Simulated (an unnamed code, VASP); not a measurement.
Two plane-wave programs on TiC

```xyz
4
Lattice="0.0000 -2.1468 -2.1468 0.0000 2.1468 -2.1468 4.2926 0.0000 0.0000" Properties=species:S:1:pos:R:3 pbc="T T T"
Ti    2.1463    0.0000   -2.1468
Ti    0.0000    0.0000    0.0000
C     0.0000    0.0000   -2.1468
C     2.1463    0.0000    0.0000
```

Alike in both runs: functional PBEsol; k mesh 12 × 12 × 8; occupations gaussian, width 0.15 eV; no spin polarisation.

The unnamed code relaxed the structure, and its values are those at the end. VASP's run is a single point on that final structure, the one shown.

```csv
,VASP,unnamed code
version,VASP 6.6.1,unnamed code
potentials or method,"VASP PAW PBE potentials, release 64 (Ti_sv, C)","scalar-relativistic, plane waves, PAW"
plane-wave cutoff (eV),520,420
valence electrons in the cell,32,32
```

|  | VASP | unnamed code | unnamed code less VASP |
| --- | --- | --- | --- |
| gap on the k mesh at the Fermi level (eV) | none | none | - |
| pressure (GPa) | 0.3 | 0.0 | -0.26 |

VASP's potentials were made for PBE, not for PBEsol. A gap of «none» marks a metal or a gap that the smearing closes.

Run times:

|  | unnamed code | VASP |
| --- | --- | --- |
| wall time | 90 s | not given |
| run on | 1 thread | 1 core |
| processor | Intel Xeon 6975P-C (Granite Rapids) | Intel Xeon Platinum 8259CL (Skylake/Cascade Lake) |
| launch command | `dft run input.yaml --threads 1 --pin off --max-ram 2560MiB --backend cpu --events-out ev --progress --plain --runs-dir out` | `mpirun -np 1 vasp_std > vasp.out` |

Each time is that of a single run on a shared host, so it is rough. The unnamed code's time covers its whole relaxation, of 6 steps. The unnamed code was a development build. These times show the scale of the cost.
